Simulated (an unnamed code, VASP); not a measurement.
## One calculation of Na2Nb, two programs

```
Na Nb
1.0
    -3.26755    3.26755    2.71991
     3.26755   -3.26755    2.71991
     3.26755    3.26755   -2.71991
Na Nb
4 2
Cartesian
  1.0914 4.3589 0.0000
  2.1762 1.0914 0.0000
  2.1762 -1.0914 2.7199
  1.0914 2.1762 2.7199
  0.0000 0.0000 1.3600
  0.0000 0.0000 4.0799
```

Alike in both runs: task relaxation of cell and atoms; functional PBE; k mesh 4 × 4 × 4; occupations gaussian, width 0.1 eV; no spin polarisation.

```csv
,VASP,unnamed code
version,VASP 6.6.1,unnamed code
potentials or method,"VASP PAW PBE potentials, release 64 (Na_pv, Nb_sv), cutoff 600 eV","scalar-relativistic, plane waves, PAW"
valence electrons in the cell,54,62
```

The unnamed code gave:

| Item | Value |
| --- | --- |
| gap on the k mesh at the Fermi level, each at its own relaxed structure (eV) | none |
| relaxed volume (Å³/atom) | 29.38 |
| relaxed length of the cell vector where the two differ most in proportion (Å) | 6.543 |

Task: Estimate VASP's values.

Result: gap on the k mesh at the Fermi level, each at its own relaxed structure (eV): none; relaxed volume (Å³/atom): 29.29; relaxed length of the cell vector where the two differ most in proportion (Å): 6.538.

A gap of «none» marks a metal or a gap that the smearing closes. VASP's potentials hold 54 valence electrons a cell and the unnamed code's 62, so a difference there can come from the potentials and not from the codes.

The k mesh is coarse, so the values compare programs but aren't converged. Noted on VASP's run: the volume moved by over 15 %.

Run times:

- unnamed code: 48 s of wall time on 1 thread of an Arm Neoverse V2, started by `dft run input.yaml --threads 1 --pin off --max-ram 2560MiB --backend cpu --events-out ev --progress --plain --runs-dir out`.

Each run was timed once on a shared host, so it is rough. The unnamed code's time covers its whole relaxation, of 13 steps. The unnamed code was a development build.
